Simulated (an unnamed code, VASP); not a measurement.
This is a calculation of In2Se3 for VASP 6.6.1.

File INCAR:

```
PREC     = Accurate       # precision mode
ENCUT    = 500            # plane-wave cutoff, eV
EDIFF    = 1E-6           # SCF threshold, eV
ISMEAR   = -1             # smearing method
SIGMA    = 0.05           # smearing width, eV
LREAL    = False          # projectors in reciprocal space
LASPH    = True           # aspherical terms in the spheres
NELM     = 120            # most SCF steps
ALGO     = Normal         # electronic algorithm
ISIF     = 2              # what is computed and relaxed
LWAVE    = False          # write WAVECAR
LCHARG   = False          # write CHGCAR
GGA      = PS             # functional
NBANDS   = 30             # bands
GGA_COMPAT= False
```

Contents of KPOINTS:

```
regular mesh
0
Gamma
  8 8 3
```

POSCAR

```
In2Se3
1.0
    3.9487273613      0.0000000000      0.0000000000
    1.9727688107      3.4209162668      0.0000000000
    0.0163296960      0.0281436028      9.7978745010
In Se
2 3
Direct
    0.6668480600      0.6658312300      0.1896293000
    0.3331519400      0.3341687700      0.8103707000
    0.6665612000      0.6688156900      0.6763452800
    0.3334388000      0.3311843100      0.3236547200
    0.0000000000      0.0000000000      0.0000000000
```

Potentials or basis: VASP PAW PBE potentials, release 64 (In_d, Se).

Command:

```sh
$ cat potpaw_PBE.64/In_d/POTCAR potpaw_PBE.64/Se/POTCAR > POTCAR
$ mpirun -np 1 vasp_std > vasp.out
```

Question: Set up the same calculation for the unnamed code. Potentials there: all-electron LAPW, scalar-relativistic.

Answer: As run (the cutoff follows the program's own potentials):

File input.yaml:

```yaml
crystal:
  lattice:
    - [3.9487273613, 0.0, 0.0]
    - [1.9727688107, 3.4209162668, 0.0]
    - [0.016329696, 0.0281436028, 9.797874501]
  atoms:
    - { symbol: In, position: [0.66684806, 0.66583123, 0.1896293] }
    - { symbol: In, position: [0.33315194, 0.33416877, 0.8103707] }
    - { symbol: Se, position: [0.6665612, 0.66881569, 0.67634528] }
    - { symbol: Se, position: [0.3334388, 0.33118431, 0.32365472] }
    - { symbol: Se, position: [0.0, 0.0, 0.0] }
kpoints:
  mp_grid: { grid: [8, 8, 3] }
scf:
  occupations: { method: fermi_dirac, width: 0.05 }
hamiltonian:
  xc: pbesol
  pseudopotentials: { kind: all_electron, lapw: { basis_error: 0.001 } }
output:
  forces: true
  stress: true
  eigenvalues: true
```

Potentials or basis: all-electron LAPW, scalar-relativistic.

Run with:

```bash
$ dft run input.yaml --threads 4 --pin off --max-ram 12288MiB --backend cpu --events-out ev --progress --plain --runs-dir out
```

Both were run:

|  | VASP | unnamed code | unnamed code less VASP |
| --- | --- | --- | --- |
| gap on the k mesh at the Fermi level (eV) | 0.15 | 0.17 | +0.014 |
| least direct gap on the mesh (eV) | 0.52 | 0.53 | +0.011 |
| pressure (GPa) | 0.3 | 0.2 | -0.09 |
| rms of the force components (eV/Å) | 0.098 | 0.095 | -0.0031 |

VASP's potentials were made for PBE, not for PBEsol. Atom by atom the forces differ by 0.005 eV/Å (rms over components). The unnamed code ran all-electron here, and VASP with PAW potentials.

Cost of the runs:

- unnamed code: 65 s of wall time on 4 threads of an Intel Xeon Platinum 8488C (Sapphire Rapids), started by `dft run input.yaml --threads 4 --pin off --max-ram 12288MiB --backend cpu --events-out ev --progress --plain --runs-dir out`.

Each time is that of a single run on a shared host, so it is rough. A time includes anything else that the run computed. The unnamed code was a development build. These times show the scale of the cost.
